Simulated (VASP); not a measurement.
Here is a VASP 6.6.1 calculation.

File INCAR:

```
SYSTEM = KBe
PREC = Accurate ; ENCUT = 520
EDIFF = 1E-6 ; ISMEAR = 0
SIGMA = 0.1 ; LREAL = .False.
LASPH = .True. ; NELM = 120
ALGO = Normal ; ISIF = 2
LWAVE = .False. ; LCHARG = .True.
LDIPOL = .True. ; IDIPOL = 3
DIPOL = 0.5 0.5 0.500 ; GGA = PE
IVDW = 12 ; LELF = .True.
LVHAR = .True. ; LVACPOTAV = .True.
NBANDS = 19 ; GGA_COMPAT = .False.
NELMDL = -8
```

Contents of KPOINTS:

```
Automatic mesh
0
Gamma
  6 6 1
  0 0 0
```

Contents of POSCAR:

```
KBe
1.0
    5.2963851900      0.0000000000      0.0000000000
   -2.6481925900      4.5868043400      0.0000000000
    0.0000000000      0.0000000000     18.0000000000
K Be
2 2
Direct
    0.3333333300      0.6666666700      0.3950000000
    0.6666666700      0.3333333300      0.6050000000
    0.0000000000      0.0000000000      0.3950000000
    0.3333333300      0.6666666700      0.6050000000
```

Potentials or basis: VASP PAW PBE potentials, release 64 (K_sv, Be).

Launch:

```sh
$ cat potpaw_PBE.64/K_sv/POTCAR potpaw_PBE.64/Be/POTCAR > POTCAR
$ mpirun -np 1 vasp_std > vasp.out
```

Question: Estimate the dispersion energy per atom.

Answer: -0.076 eV.

Question: What does it give for the band gap on the k mesh?

Answer: Zero (bands 11 and 12 overlap by 0.24 eV).

Question: Predict the largest force.

Answer: 0.313 eV/Å.

Forces in eV/Å, atoms in the order of the input:
```
K    0.000  0.000  0.047
K    0.000  0.000 -0.144
Be   0.000  0.000  0.313
Be   0.000  0.000 -0.216
```

Run time: the PBE+D3(BJ) single point behind this (4 atoms in its input) took 3.4 min (wall time) on one MPI rank of Intel Xeon 8481C. The host was shared, so the time is rough.
